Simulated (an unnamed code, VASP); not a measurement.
**GeSe in VASP and in the unnamed code**

```
CELL_PARAMETERS angstrom
10.79000 0.00000 0.00000
0.00000 3.82000 0.00000
0.00000 0.00000 4.38000
ATOMIC_POSITIONS crystal
Ge 0.11911 0.75000 0.88765
Ge 0.61911 0.75000 0.61235
Ge 0.38089 0.25000 0.38765
Ge 0.88089 0.25000 0.11235
Se 0.85479 0.75000 0.50427
Se 0.35479 0.75000 0.99573
Se 0.64521 0.25000 0.00427
Se 0.14521 0.25000 0.49573
```

Alike in both runs: task electric field gradients; functional PBE; k mesh 3 × 7 × 6; occupations tetrahedron; no spin polarisation.

```csv
,VASP,unnamed code
version,VASP 6.6.1,unnamed code
potentials or method,"VASP PAW PBE potentials, release 64 (Ge_d, Se)","plane-wave PAW, scalar-relativistic"
plane-wave cutoff (eV),410,420
valence electrons in the cell,80,120
```

|  | VASP | unnamed code | unnamed code less VASP |
| --- | --- | --- | --- |
| gap on the k mesh at the Fermi level (eV) | 0.55 | 0.56 | +0.008 |
| rms of the force components (eV/Å) | 0.014 | 0.004 | -0.0098 |
| size of Vzz on the site where it differs most (V/Å²) | 56.4 | 57.2 | +0.78 |

Atom by atom the forces differ by 0.011 eV/Å (rms over components). With one functional, cell and mesh, what is left measures potentials, basis and numerics. VASP's potentials hold 80 valence electrons a cell and the unnamed code's 120, so a difference there can come from the potentials and not from the codes. The unnamed code's warnings: band table not solved further, tetrahedron derivatives may miss energy slope.

How long it took:

- unnamed code: 7.9 s of wall time on 1 thread of an AMD EPYC 9R45 (Zen 5), started by `dft run input.yaml --threads 1 --pin off --max-ram 3072MiB --backend cpu --events-out ev --progress --plain --runs-dir out`.

Each time is that of a single run on a shared host, so it is rough. A run may also have computed things that aren't shown. The unnamed code was a development build.
